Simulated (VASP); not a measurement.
# Mg2TiN2 (P-3m1) in VASP: single point with PBE

Aim: the single point of Mg2TiN2 with PBE.

Everything below comes from runs of VASP 6.6.1. Logs are shortened: lines on timing, memory, paths and dates and some standing lists are left out, and cuts for length are marked.

## (1) The cell of the first run

It takes space group P-3m1 (No. 164, trigonal). The conventional cell has a = 3.058 Å, b = 3.058 Å, c = 7.586 Å, α = 90.00°, β = 90.00°, γ = 120.00°. Within 3.1 Å of Mg (site symmetry 3m) lie 3 N at 2.16 Å and 3 Ti at 3.01 Å and 6 Mg at 3.06 Å. Ti (site symmetry -3m) has 6 N at 2.13 Å within 2.8 Å. Within 2.8 Å of N (site symmetry 3m) lie 3 Ti at 2.13 Å and 3 Mg at 2.16 Å.

The cell was generated, and may not be a known phase.

## (2) Single point, PBE, collinear spin

INCAR

```
PREC     = Accurate       # precision mode
ENCUT    = 600            # plane-wave cutoff, eV
EDIFF    = 1E-6           # SCF threshold, eV
ISMEAR   = 0              # smearing method
SIGMA    = 0.15           # smearing width, eV
LREAL    = False          # projectors in reciprocal space
LASPH    = True           # aspherical terms in the spheres
NELM     = 200            # most SCF steps
ALGO     = Normal         # electronic algorithm
ISIF     = 2              # what is computed and relaxed
LWAVE    = False          # write WAVECAR
LCHARG   = False          # write CHGCAR
ISPIN    = 2              # spin polarisation
MAGMOM   = 0 0 1 0 0      # initial moments
LORBIT   = 11             # projections on sites
LMAXMIX  = 4              # l up to which the mixer works
GGA      = PE             # functional
NBANDS   = 25             # bands
GGA_COMPAT= False
```

KPOINTS

```
regular mesh
0
Gamma
  4 4 2
```

POSCAR

```
Mg2TiN2
1.0
    3.0580707663      0.0000000027      0.0000000000
   -1.5290353855      2.6483669688      0.0000000000
    0.0000000000      0.0000000000      7.5858470213
Mg Ti N
2 1 2
Direct
    0.6666666667      0.3333333333      0.3209157769
    0.3333333333      0.6666666667      0.6790842231
    0.0000000000      0.0000000000      0.0000000000
    0.6666666667      0.3333333333      0.8436748128
    0.3333333333      0.6666666667      0.1563251872
```

Potentials or basis: VASP PAW PBE potentials, release 64 (Mg, Ti_sv, N).

Started as:

```console
cat potpaw_PBE.64/Mg/POTCAR potpaw_PBE.64/Ti_sv/POTCAR potpaw_PBE.64/N/POTCAR > POTCAR
mpirun -np 1 vasp_std > vasp.out
```

OUTCAR:

```text
PREC = Accurate
   ENCUT = 600
   EDIFF = 1E-6
   ISMEAR = 0
   LREAL = False
   LASPH = True
   NELM = 200
   ISIF = 2
   ISPIN = 2
   LORBIT = 11
   GGA = PE

 ion  position               nearest neighbor table
   1  0.667  0.333  0.321-   5 2.16   5 2.16   5 2.16   3 3.01   3 3.01   3 3.01   2 3.24   2 3.24
                             2 3.24
   2  0.333  0.667  0.679-   4 2.16   4 2.16   4 2.16   3 3.01   3 3.01   3 3.01   1 3.24   1 3.24
                             1 3.24
   3  0.000  0.000  0.000-   4 2.13   5 2.13   5 2.13   4 2.13   4 2.13   5 2.13   1 3.01   2 3.01
                             2 3.01   1 3.01   2 3.01   1 3.01
   4  0.667  0.333  0.844-   3 2.13   3 2.13   3 2.13   2 2.16   2 2.16   2 2.16
   5  0.333  0.667  0.156-   3 2.13   3 2.13   3 2.13   1 2.16   1 2.16   1 2.16

  LATTYP: Found a hexagonal cell.
 ALAT       =     3.0580707663
 C/A-ratio  =     2.4805989138

  Lattice vectors:

 A1 = (   3.0580707663,   0.0000000027,   0.0000000000)
 A2 = (  -1.5290353855,   2.6483669688,   0.0000000000)
 A3 = (   0.0000000000,   0.0000000000,   7.5858470213)

Analysis of symmetry for initial positions (statically):
=====================================================================
 Subroutine PRICEL returns:
 Original cell was already a primitive cell.

 Routine SETGRP: Setting up the symmetry group for a
 hexagonal supercell.

 Subroutine GETGRP returns: Found 12 space group operations
 (whereof 12 operations were pure point group operations)
 out of a pool of 24 trial point group operations.

The static configuration has the point symmetry D_3d.

Analysis of symmetry for dynamics (positions and initial velocities):
=====================================================================
 Subroutine PRICEL returns:
 Original cell was already a primitive cell.

 Routine SETGRP: Setting up the symmetry group for a
 hexagonal supercell.

 Subroutine GETGRP returns: Found 12 space group operations
 (whereof 12 operations were pure point group operations)
 out of a pool of 24 trial point group operations.

The dynamic configuration has the point symmetry D_3d.

Analysis of structural, dynamic, and magnetic symmetry:
=====================================================================
 Subroutine PRICEL returns:
 Original cell was already a primitive cell.

 Routine SETGRP: Setting up the symmetry group for a
 hexagonal supercell.

 Subroutine GETGRP returns: Found 12 space group operations
 (whereof 12 operations were pure point group operations)
 out of a pool of 24 trial point group operations.

[... 120 lines left out ...]
 spin polarized calculation
 Gauss-broadening in eV      SIGMA  =   0.15
  energy-cutoff  :      600.00
  volume of cell :       61.44
 maximum number of plane-waves:      2062
   NGX = 13   NGY = 13   NGZ = 31

 number of electron      25.9999992 magnetization      -0.0026044

 number of electron      25.9999992 magnetization       0.0001170

 Free energy of the ion-electron system (eV)
  ---------------------------------------------------
  ext. energy  EPLUGINS =         0.00000000
  ---------------------------------------------------
  free energy    TOTEN  =       -32.54077841 eV

  energy without entropy =      -32.54000716  energy(sigma->0) =      -32.54039279

 E-fermi :   6.1774     XC(G=0): -10.7238

 val. band max:        5.8982228764   @ k =   0.5000   0.0000   0.0000
 cond. band min:       6.4654396495   @ k =   0.5000   0.0000   0.5000
 fundamental gap:      0.5672167731
 Fermi energy:         6.1774047455

 spin component 1

 k-point     1 :       0.0000    0.0000    0.0000
  band No.  band energies     occupation
      1     -51.6254      1.00000
      2     -27.9022      1.00000
      3     -27.6839      1.00000
      4     -27.6839      1.00000
      5      -9.5282      1.00000
      6      -8.2304      1.00000
[... 213 lines left out ...]
     24      16.4611      0.00000
     25      16.6628      0.00000
 Fermi energy:         6.1774047455

 spin component 2

 k-point     1 :       0.0000    0.0000    0.0000
  band No.  band energies     occupation
      1     -51.6254      1.00000
      2     -27.9022      1.00000
      3     -27.6839      1.00000
      4     -27.6839      1.00000
      5      -9.5282      1.00000
      6      -8.2304      1.00000
[... 213 lines left out ...]
     24      16.4612      0.00000
     25      16.6630      0.00000

------------------------ aborting loop because EDIFF is reached ----------------------------------------

  FORCE on cell =-STRESS in cart. coord.  units (eV):
  Direction    XX          YY          ZZ          XY          YZ          ZX
  --------------------------------------------------------------------------------------
  -------------------------------------------------------------------------------------
  Total       -0.2337910     -0.2337910     -0.3497440      0.0000000     -0.0000000      0.0000000
  in kB       -6.0968940     -6.0968940     -9.1207618      0.0000000     -0.0000000      0.0000000
  external PRESSURE =      -7.1048499 kB  Pullay stress =       0.0000000 kB

 VOLUME and BASIS-vectors are now :
 -----------------------------------------------------------------------------
  energy-cutoff  :      600.00
  volume of cell :       61.44
      direct lattice vectors                 reciprocal lattice vectors
     3.058070766  0.000000003  0.000000000     0.327003551  0.188795589  0.000000000
    -1.529035386  2.648366969  0.000000000    -0.000000000  0.377591176  0.000000000
     0.000000000  0.000000000  7.585847021     0.000000000  0.000000000  0.131824435

 POSITION                                       TOTAL-FORCE (eV/Angst)
 -----------------------------------------------------------------------------------
      1.52904      0.88279      2.43442        -0.000000      0.000000      0.004269
     -0.00000      1.76558      5.15143         0.000000     -0.000000     -0.004269
      0.00000      0.00000      0.00000         0.000000     -0.000000      0.000000
      1.52904      0.88279      6.39999        -0.000000      0.000000     -0.066637
     -0.00000      1.76558      1.18586         0.000000     -0.000000      0.066637
 -----------------------------------------------------------------------------------
    total drift:                                0.000000     -0.000000      0.000000

  FREE ENERGIE OF THE ION-ELECTRON SYSTEM (eV)
  ---------------------------------------------------
  free  energy   TOTEN  =       -32.5407784138 eV

  energy  without entropy=      -32.5400071642  energy(sigma->0) =      -32.54039279

 total charge

# of ion       s       p       d       tot
------------------------------------------
    1        0.178   0.163   0.051   0.392
    2        0.178   0.163   0.051   0.392
    3        2.193   6.240   1.828  10.261
    4        1.241   2.477   0.000   3.718
    5        1.241   2.477   0.000   3.718
--------------------------------------------------
tot          5.031  11.520   1.930  18.481

 magnetization (x)

# of ion       s       p       d       tot
------------------------------------------
    1        0.000   0.000   0.000   0.000
    2        0.000   0.000   0.000   0.000
    3        0.000   0.000   0.000   0.000
    4       -0.000  -0.000   0.000  -0.000
    5       -0.000  -0.000   0.000  -0.000
--------------------------------------------------
tot         -0.000  -0.000   0.000  -0.000
```

OSZICAR:

```text
N       E                     dE             d eps       ncg     rms          rms(c)
DAV:   1     0.236332489389E+03    0.23633E+03   -0.12655E+04   800   0.113E+03
DAV:   2    -0.150423267238E+02   -0.25137E+03   -0.23075E+03   857   0.320E+02
DAV:   3    -0.407023294405E+02   -0.25660E+02   -0.25161E+02  1140   0.103E+02
DAV:   4    -0.416543901394E+02   -0.95206E+00   -0.94973E+00   996   0.188E+01
DAV:   5    -0.416842502584E+02   -0.29860E-01   -0.29850E-01  1150   0.294E+00    0.212E+01
DAV:   6    -0.343130985521E+02    0.73712E+01   -0.39468E+01  1014   0.525E+01    0.122E+01
DAV:   7    -0.333250059427E+02    0.98809E+00   -0.22490E+01  1033   0.353E+01    0.810E+00
DAV:   8    -0.326635116595E+02    0.66149E+00   -0.14158E+00   942   0.974E+00    0.415E+00
DAV:   9    -0.326046281901E+02    0.58883E-01   -0.12606E+00   907   0.889E+00    0.238E+00
DAV:  10    -0.325452057970E+02    0.59422E-01   -0.21308E-01   937   0.390E+00    0.778E-01
DAV:  11    -0.325420233333E+02    0.31825E-02   -0.15210E-02  1001   0.870E-01    0.411E-01
DAV:  12    -0.325410643168E+02    0.95902E-03   -0.60331E-03  1042   0.495E-01    0.151E-01
DAV:  13    -0.325408804290E+02    0.18389E-03   -0.25697E-03  1037   0.386E-01    0.956E-02
DAV:  14    -0.325407799795E+02    0.10045E-03   -0.65499E-04   861   0.223E-01    0.225E-02
DAV:  15    -0.325407780726E+02    0.19069E-05   -0.40912E-05   979   0.399E-02    0.679E-03
DAV:  16    -0.325407784138E+02   -0.34112E-06   -0.18715E-06   800   0.104E-02
   1 F= -.32540778E+02 E0= -.32540393E+02  d E =-.771250E-03  mag=     0.0000
```

It took 35 s on 1 thread of Intel Xeon 8481C, shared host; peak memory 0.22 GiB.

Results:

| Item | Value |
| --- | --- |
| Free energy | -32.5408 eV |
| Pressure | -0.7 GPa |
| Largest force | 0.067 eV/Å |
| Band gap on the k mesh | 0.57 eV (least direct gap 0.76 eV) |
| Net moment | 0.00 μB per cell |
| Valence electrons inside the program's atomic spheres | Mg 0.39; Ti 10.26; N 3.72 |

Forces on the atoms (eV/Å):
```
Mg   0.000  0.000  0.004
Mg   0.000  0.000 -0.004
Ti   0.000  0.000  0.000
N    0.000  0.000 -0.067
N    0.000  0.000  0.067
```

Stress tensor (GPa, compression positive):
```
-0.61  0.00  0.00
 0.00 -0.61  0.00
 0.00  0.00 -0.91
```

Caveat: the k points lie up to 0.59 Å⁻¹ apart.
